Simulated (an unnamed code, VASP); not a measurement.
**B3As5 in VASP and in the unnamed code**

```xyz
8
Lattice="3.3440 -2.7783 0.6412 3.3440 2.7783 0.6412 -0.5567 0.0000 7.4104" Properties=species:S:1:pos:R:3 pbc="T T T"
B     1.6720    1.3891    0.3206
B     1.6720   -1.3891    0.3206
B    -0.2783    0.0000    3.7052
As    0.0000    0.0000    0.0000
As    1.3937    1.3891    4.0258
As    1.3937   -1.3891    4.0258
As    3.9805    0.0000    2.1112
As    2.1508    0.0000    6.5817
```

Alike in both runs: functional PBE; k mesh 4 × 4 × 3; occupations gaussian, width 0.2 eV; no spin polarisation.

The unnamed code relaxed the structure, and its values are those at the end. VASP's run is a single point on that final structure, the one shown.

```csv
,VASP,unnamed code
version,VASP 6.6.1,unnamed code
potentials or method,"VASP PAW PBE potentials, release 64 (B, As)","scalar-relativistic, plane waves, PAW"
plane-wave cutoff (eV),500,420
valence electrons in the cell,34,84
```

|  | VASP | unnamed code | unnamed code less VASP |
| --- | --- | --- | --- |
| gap on the k mesh at the Fermi level (eV) | none | none | - |
| pressure (GPa) | 0.6 | 0.3 | -0.29 |
| rms of the force components (eV/Å) | 0.023 | 0.003 | -0.0200 |

A gap of «none» marks a metal or a gap that the smearing closes. VASP's potentials hold 34 valence electrons a cell and the unnamed code's 84, so a difference there can come from the potentials and not from the codes.

The k mesh is coarse, so the values compare programs but aren't converged.

Cost of the runs:

- unnamed code: 72 s of wall time on 1 thread of an Intel Xeon 6975P-C (Granite Rapids), started by `dft run input.yaml --threads 1 --pin off --max-ram 2560MiB --backend cpu --events-out ev --progress --plain --runs-dir out`.

Each run was timed once on a shared host, so it is rough. The unnamed code's time covers its whole relaxation, of 15 steps. The unnamed code was a development build.
